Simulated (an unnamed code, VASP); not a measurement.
## One calculation of Cd2SeO, two programs

File POSCAR:

```
Cd2SeO
1.0
    4.0169407759      0.0000000000      0.0000000000
    0.0000000000      4.0169407759      0.0000000000
    0.0000000000      0.0000000000      5.3610939013
O Cd Se
1 2 1
Direct
    0.0000000000      0.0000000000      0.0000000000
    0.0000000000      0.5000000000      0.8125683708
    0.5000000000      0.0000000000      0.1874316292
    0.5000000000      0.5000000000      0.5000000000
```

INCAR.step1

```
  PREC = Accurate
  ENCUT = 520
  ISMEAR = -1
  SIGMA = 0.02
  LREAL = F
  LASPH = T
  NELM = 100
  NBANDS = 26
  GGA = PE
  ALGO = Normal
  EDIFF = 1E-4
  LWAVE = T
  LCHARG = F
```

The input INCAR.step2:

```
  PREC = Accurate
  ENCUT = 520
  EDIFF = 1E-6
  ISMEAR = -1
  SIGMA = 0.02
  LREAL = F
  LASPH = T
  NELM = 100
  ALGO = Normal
  ISIF = 2
  LWAVE = F
  LCHARG = T
  METAGGA = R2SCAN
  LMIXTAU = T
  LELF = T
  LVHAR = T
  NBANDS = 26
  ISTART = 1
```

File KPOINTS:

```
Automatic mesh
0
Gamma
  6 6 4
```

Input for the unnamed code:

```yaml
crystal:
  lattice:
    - [4.0169407759, 0.0, 0.0]
    - [0.0, 4.0169407759, 0.0]
    - [0.0, 0.0, 5.3610939013]
  atoms:
    - { symbol: O, position: [0.0, 0.0, 0.0] }
    - { symbol: Cd, position: [0.0, 0.5, 0.8125683708] }
    - { symbol: Se, position: [0.5, 0.5, 0.5] }
    - { symbol: Cd, position: [0.5, 0.0, 0.1874316292] }
kpoints:
  mp_grid: { grid: [6, 6, 4] }
hamiltonian:
  xc: r2scan
scf:
  occupations: { method: fermi_dirac, width: 0.02 }
  n_extra_bands: 5
output:
  forces: true
  stress: true
  eigenvalues: true
```

Alike in both runs: task single point; functional r2SCAN; k mesh 6 × 6 × 4; occupations fermi-dirac, width 0.02 eV; no spin polarisation.

|  | VASP | unnamed code |
| --- | --- | --- |
| version | VASP 6.6.1 | unnamed code |
| potentials or method | VASP PAW PBE potentials, release 64 (O, Cd, Se) | plane waves, PAW |
| plane-wave cutoff (eV) | 520 | 500 |
| valence electrons in the cell | 36 | 62 |

```csv
,VASP,unnamed code,unnamed code less VASP
pressure (GPa),0.6,0.0,-0.65
rms of the force components (eV/Å),0.020,0.001,-0.0185
```

VASP's potentials were made for PBE, not for r2SCAN. VASP's potentials hold 36 valence electrons a cell and the unnamed code's 62, so a difference there can come from the potentials and not from the codes.

How long it took:

- unnamed code: 17 s of wall time on 2 threads of an Arm Neoverse N1, started by `dft run input.yaml --threads 2 --pin off --max-ram 2764MiB --backend cpu --events-out ev --progress --plain --runs-dir out`.

Each run was timed once on a shared host, so it is rough. A time includes anything else that the run computed. The unnamed code was a development build. These times show the scale of the cost.
